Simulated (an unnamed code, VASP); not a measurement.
Zr7CoO16: VASP beside the unnamed code

The input INCAR:

```
ALGO = Normal
EDIFF = 1E-6
ENCUT = 600
GGA = PS
GGA_COMPAT = False
ISIF = 2
ISMEAR = 0
ISPIN = 2
KPAR = 4
LASPH = True
LCHARG = True
LDAU = True
LDAUJ = 0 0 0
LDAUL = 2 -1 -1
LDAUPRINT = 1
LDAUTYPE = 2
LDAUU = 4 0 0
LMAXMIX = 4
LORBIT = 11
LREAL = False
LVHAR = True
LWAVE = False
MAGMOM = 3.24 0 0.01 0 0 0 0 0 0.37 0.03 0.41 0.02 0.02 0.04 0.02 0.33 0.01 0.09 0.16 0.02 0.03 0.01 0.07 0.02
NBANDS = 116
NELM = 200
PREC = Accurate
SIGMA = 0.05
```

KPOINTS

```
k-points
0
Gamma
  3 3 3
```

Contents of POSCAR:

```
Zr7CoO16
1.0
   10.2840800000      0.0000000000      0.0000000000
    5.1420400000      5.2086900000      0.0000000000
    4.2956000000      0.0000000000      5.2419900000
Co Zr O
1 7 16
Direct
    0.0068164376      0.0505627012      0.1629537776
    0.5080195274      0.0439870511      0.2154572255
    0.9416031450      0.5346591041      0.3022182261
    0.4414473278      0.5464290120      0.2874111426
    0.4819110574      0.9559208534      0.7967311292
    0.9906037955      0.9571940525      0.7775257486
    0.5594141896      0.4490768270      0.7108376147
    0.0499764110      0.4697677826      0.7109948808
    0.7152919879      0.3130576863      0.3393078573
    0.1914957621      0.3273959310      0.3550381709
    0.9877961765      0.8322675682      0.1395582150
    0.4868615714      0.8188802391      0.1473549954
    0.8042713333      0.6829990648      0.6484462056
    0.3121987160      0.6689005449      0.6408994340
    0.5122593061      0.1771503312      0.8573374890
    0.0350697823      0.1631749052      0.8376627924
    0.6049262672      0.7632881829      0.4785407772
    0.1039099876      0.7687304478      0.4730795062
    0.1204446759      0.2408937279      0.0418843908
    0.6355852917      0.2454464963      0.0323107969
    0.8775599230      0.2733954474      0.5550209038
    0.3836414874      0.2511993655      0.5325270808
    0.3761263756      0.7281754582      0.9744082893
    0.8727694648      0.7374472192      0.9824933504
```

Input for the unnamed code:

```yaml
crystal:
  lattice:
    - [10.28408, 0.0, 0.0]
    - [5.14204, 5.20869, 0.0]
    - [4.2956, 0.0, 5.24199]
  atoms:
    - { symbol: Co, position: [0.0068164376, 0.0505627012, 0.1629537776], spin: 5.0 }
    - { symbol: Zr, position: [0.5080195274, 0.0439870511, 0.2154572255] }
    - { symbol: Zr, position: [0.941603145, 0.5346591041, 0.3022182261] }
    - { symbol: Zr, position: [0.4414473278, 0.546429012, 0.2874111426] }
    - { symbol: Zr, position: [0.4819110574, 0.9559208534, 0.7967311292] }
    - { symbol: Zr, position: [0.9906037955, 0.9571940525, 0.7775257486] }
    - { symbol: Zr, position: [0.5594141896, 0.449076827, 0.7108376147] }
    - { symbol: Zr, position: [0.049976411, 0.4697677826, 0.7109948808] }
    - { symbol: O, position: [0.7152919879, 0.3130576863, 0.3393078573] }
    - { symbol: O, position: [0.1914957621, 0.327395931, 0.3550381709] }
    - { symbol: O, position: [0.9877961765, 0.8322675682, 0.139558215] }
    - { symbol: O, position: [0.4868615714, 0.8188802391, 0.1473549954] }
    - { symbol: O, position: [0.8042713333, 0.6829990648, 0.6484462056] }
    - { symbol: O, position: [0.312198716, 0.6689005449, 0.640899434] }
    - { symbol: O, position: [0.5122593061, 0.1771503312, 0.857337489] }
    - { symbol: O, position: [0.0350697823, 0.1631749052, 0.8376627924] }
    - { symbol: O, position: [0.6049262672, 0.7632881829, 0.4785407772] }
    - { symbol: O, position: [0.1039099876, 0.7687304478, 0.4730795062] }
    - { symbol: O, position: [0.1204446759, 0.2408937279, 0.0418843908] }
    - { symbol: O, position: [0.6355852917, 0.2454464963, 0.0323107969] }
    - { symbol: O, position: [0.877559923, 0.2733954474, 0.5550209038] }
    - { symbol: O, position: [0.3836414874, 0.2511993655, 0.5325270808] }
    - { symbol: O, position: [0.3761263756, 0.7281754582, 0.9744082893] }
    - { symbol: O, position: [0.8727694648, 0.7374472192, 0.9824933504] }
basis:
  ecutwfc: 420
  ecutrho_ratio: 4
kpoints:
  mp_grid: { grid: [3, 3, 3] }
hamiltonian:
  xc: pbesol
  hubbard:
    sites:
      - { site: 0, l: d, u_eff: 4.0, starting_ns: [{ spin: up, occupation_matrix: s0up }, { spin: down, occupation_matrix: s0down }] }
    occupation_matrices:
      s0up:
        matrix:
          - [0.97, 0.0, 0.0, 0.0, 0.0]
          - [0.0, 0.97, 0.0, 0.0, 0.0]
          - [0.0, 0.0, 0.97, 0.0, 0.0]
          - [0.0, 0.0, 0.0, 0.97, 0.0]
          - [0.0, 0.0, 0.0, 0.0, 0.97]
      s0down:
        matrix:
          - [0.02, 0.0, 0.0, 0.0, 0.0]
          - [0.0, 0.02, 0.0, 0.0, 0.0]
          - [0.0, 0.0, 0.02, 0.0, 0.0]
          - [0.0, 0.0, 0.0, 0.02, 0.0]
          - [0.0, 0.0, 0.0, 0.0, 0.02]
    ns_hold: until_converged
scf:
  occupations: { method: gaussian, width: 0.05 }
  lower_state_search: "off"
  max_iter: 150
output:
  forces: true
  stress: true
  eigenvalues: true
  populations: true
  hubbard: { sites: [{ site: 0, l: d }] }
magnetization:
  spin_polarized: true
```

Alike in both runs: task single point; functional PBEsol; k mesh 3 × 3 × 3; occupations gaussian, width 0.05 eV; collinear spin; Hubbard terms Co d U = 4.0 eV.

```csv
,VASP,unnamed code
version,VASP 6.6.1,unnamed code
potentials or method,"VASP PAW PBE potentials, release 64 (Co, Zr_sv, O)","scalar-relativistic, plane waves, PAW"
plane-wave cutoff (eV),600,420
valence electrons in the cell,189,197
```

```tsv
	VASP	unnamed code	unnamed code less VASP
gap on the k mesh at the Fermi level (eV)	0.52	0.38	-0.144
least direct gap on the mesh (eV)	0.57	0.40	-0.168
pressure (GPa)	-3.0	-2.5	+0.44
traceless stress, the component that is largest in VASP (GPa)	1.84	1.98	+0.133
rms of the force components (eV/Å)	0.140	0.179	+0.0389
net moment per atom (μB)	0.21	0.21	0.000
size of the moment on the site where the two differ most (μB)	3.23	2.95	-0.282
```

VASP's potentials were made for PBE, not for PBEsol. Site moments also hang on the region over which each program counts them. The programs project onto different local orbitals, so the same U acts differently, and such runs can settle in different states. Atom by atom the forces differ by 0.111 eV/Å (rms over components). VASP's potentials hold 189 valence electrons a cell and the unnamed code's 197, so a difference there can come from the potentials and not from the codes. The unnamed code's warnings: specified occupation not kept.

Cost of the runs:

- unnamed code: 53 s of wall time on 8 threads of an Intel Xeon 6975P-C (Granite Rapids), started by `dft run input.yaml --threads 8 --pin off --max-ram 16384MiB --backend cpu --events-out ev --progress --plain --runs-dir out`.

Each run was timed once on a host shared with other jobs, which can slow it. A time includes anything else that the run computed. The unnamed code was a development build. These times show the scale of the cost.
